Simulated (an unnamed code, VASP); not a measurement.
## One calculation of WBr2F2, two programs

```
CELL_PARAMETERS angstrom
0.00000 2.85039 6.18819
2.82150 0.00000 6.18819
2.82150 2.85039 0.00000
ATOMIC_POSITIONS crystal
W 0.00000 0.00000 0.00000
Br 0.36320 0.36320 0.63680
Br 0.63680 0.63680 0.36320
F 0.75000 0.75000 0.75000
F 0.25000 0.25000 0.25000
```

Change from the starting cell: species swapped into the EuFe2As2 type (Fmmm, No. 69).

Alike in both runs: task single point; functional PBE; k mesh 4 × 4 × 4; occupations gaussian, width 0.1 eV; no spin polarisation.

```csv
,VASP,unnamed code
version,VASP 6.6.1,unnamed code
potentials or method,"VASP PAW PBE potentials, release 64 (W_sv, Br, F)","scalar-relativistic, plane waves, PAW"
plane-wave cutoff (eV),600,420
valence electrons in the cell,42,42
```

The unnamed code gave:

```
gap on the k mesh at the Fermi level (eV)                     : none
pressure (GPa)                                                : -10.5
traceless stress, the component that is largest in VASP (GPa) : 8.90
rms of the force components (eV/Å)                            : 0.935
```

Problem. What did VASP give for the same quantities?

Solution. gap on the k mesh at the Fermi level (eV): none; pressure (GPa): -10.6; traceless stress, the component that is largest in VASP (GPa): 8.90; rms of the force components (eV/Å): 0.934.

Atom by atom the forces differ by 0.001 eV/Å (rms over components). A gap of «none» marks a metal or a gap that the smearing closes.

The k mesh is coarse, so the values compare programs but aren't converged. Neither program's run includes spin-orbit coupling.

Time and hardware:

- unnamed code: 5 s of wall time on 1 thread of an AMD EPYC 7R43 (Zen 3), started by `dft run input.yaml --threads 1 --pin off --max-ram 2560MiB --backend cpu --events-out ev --progress --plain --runs-dir out`.

Each run was timed once on a host shared with other jobs, which can slow it. A run may also have computed things that aren't shown. The unnamed code was a development build. These times show the scale of the cost.
